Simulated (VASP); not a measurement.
A run of VASP 6.6.1 is set up as follows.

INCAR

```
PREC = Accurate ; ENCUT = 500
EDIFF = 1E-6 ; ISMEAR = -1
SIGMA = 0.15 ; LREAL = F
LASPH = T ; NELM = 120
ALGO = Normal ; ISIF = 2
LWAVE = F ; LCHARG = T
LELF = T ; LVHAR = T
NBANDS = 16 ; GGA_COMPAT = F
```

File KPOINTS:

```
Automatic mesh
0
Gamma
  10 10 10
```

Contents of POSCAR:

```
InAs
1.0
    0.0000000000      3.0132574059      3.0132574059
    3.0132574059      0.0000000000      3.0132574059
    3.0132574059      3.0132574059      0.0000000000
In As
1 1
Direct
    0.2500000000      0.2500000000      0.2500000000
    0.0000000000      0.0000000000      0.0000000000
```

Potentials or basis: VASP PAW LDA potentials, release 64 (In_d, As).

Command:

```console
$ cat potpaw_LDA.64/In_d/POTCAR potpaw_LDA.64/As/POTCAR > POTCAR
$ mpirun -np 1 vasp_std > vasp.out
```

Problem. What does it give for the pressure?

Solution. 0.1 GPa.

Problem. Predict the band gap on the k mesh.

Solution. Zero (filled and empty bands touch).

Caveat: semilocal functionals underestimate gaps, and a narrow one can read as zero; spin-orbit coupling is left out, which moves the levels of the heavy elements.

Cost: the LDA single point behind this (2 atoms in its input) took 25 s (wall time) on one MPI rank of Intel Xeon 8481C. The host was shared with other jobs.
